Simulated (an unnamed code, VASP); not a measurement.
# Two plane-wave programs on BP

```
CELL_PARAMETERS angstrom
-0.00791 2.27483 2.27483
2.27483 -0.00791 2.27483
2.27483 2.27483 -0.00791
ATOMIC_POSITIONS crystal
B 0.99952 0.99952 0.99952
P 0.25048 0.25048 0.25048
```

Change from the starting cell: strained cell.

Alike in both runs: task relaxation of the atoms; functional PBEsol; k mesh 9 × 9 × 9; occupations gaussian, width 0.02 eV; no spin polarisation.

```csv
,VASP,unnamed code
version,VASP 6.6.1,unnamed code
potentials or method,"VASP PAW PBE potentials, release 64 (B, P)","scalar-relativistic, plane waves, PAW"
plane-wave cutoff (eV),450,600
valence electrons in the cell,8,8
```

The unnamed code gave:

* gap on the k mesh at the Fermi level, each at its own relaxed structure (eV): 1.14

Problem. Which values does VASP return?

Solution. gap on the k mesh at the Fermi level, each at its own relaxed structure (eV): 1.13.

VASP's potentials were made for PBE, not for PBEsol, and the unnamed code warns of the same on its side. The unnamed code's warnings: stress scf threshold loose.

Run times:

|  | VASP | unnamed code |
| --- | --- | --- |
| wall time | not given | 2.6 s |
| run on | 1 core | 4 threads |
| processor | Intel Xeon 8259CL | AMD EPYC 7R13 (Zen 3) |
| launch command | `mpirun -np 1 vasp_std > vasp.out` | `dft run input.yaml --threads 4 --pin off --max-ram 10240MiB --backend cpu --events-out ev --progress --plain --runs-dir out` |

Each run was timed once on a host shared with other jobs, which can slow it. The unnamed code's time covers its whole relaxation, of 4 steps. The unnamed code was a development build. These times show the scale of the cost.
